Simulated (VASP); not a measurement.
Wanted: the native input for a VASP 6.6.1 run.

```yaml
Task: single point
Functional: PBEsol
Dispersion: D3(BJ)
Potentials_or_basis: VASP PAW PBE potentials, release 64 (S, Ta_pv)
Cutoff: 400 eV
k_mesh: 12 × 12 × 1
Occupations: gaussian, width 0.04 eV
Spin: no spin polarisation
Dipole_correction: yes
Further_INCAR_settings: ALGO = Normal; EDIFF = 1e-06; NBANDS = 18; NELMDL = -8
```

The structure of TaS2 (v_ha.a) lies in POSCAR:

```
TaS2
1.0
    3.2742291225      0.0000000000      0.0000000000
   -1.6371145613      2.8355655979      0.0000000000
    0.0000000000      0.0000000000     24.5200000000
S Ta
2 1
Direct
    0.6666666667      0.3333333333      0.3199509501
    0.6666666667      0.3333333333      0.4472781097
    0.3333333333      0.6666666667      0.3839650093
```

These files were run (other wordings do the same):

INCAR

```
PREC = Accurate ; ENCUT = 400
EDIFF = 1E-6 ; ISMEAR = 0
SIGMA = 0.04 ; LREAL = False
LASPH = True ; NELM = 120
ALGO = Normal ; ISIF = 2
LWAVE = False ; LCHARG = True
LDIPOL = True ; IDIPOL = 3
DIPOL = 0.5 0.5 0.384 ; GGA = PS
IVDW = 12 ; LELF = True
LVHAR = True ; LVACPOTAV = True
NBANDS = 18 ; GGA_COMPAT = False
NELMDL = -8
```

KPOINTS

```
Automatic mesh
0
Gamma
  12 12 1
```

Potentials or basis: VASP PAW PBE potentials, release 64 (S, Ta_pv).

Command:

```console
$ cat potpaw_PBE.64/S/POTCAR potpaw_PBE.64/Ta_pv/POTCAR > POTCAR
$ mpirun -np 1 vasp_std > vasp.out
```

Results of the run:

The largest force is 0.211 eV/Å. The dispersion energy per atom is -0.239 eV.

Caveat: the PAW data sets were made with another functional, which shifts forces and pressure a little.

Run time: 3.1 min on 1 thread of AMD EPYC 7R43 64-Core Processor (Zen 3), on a shared host, peak memory 0.24 GiB.
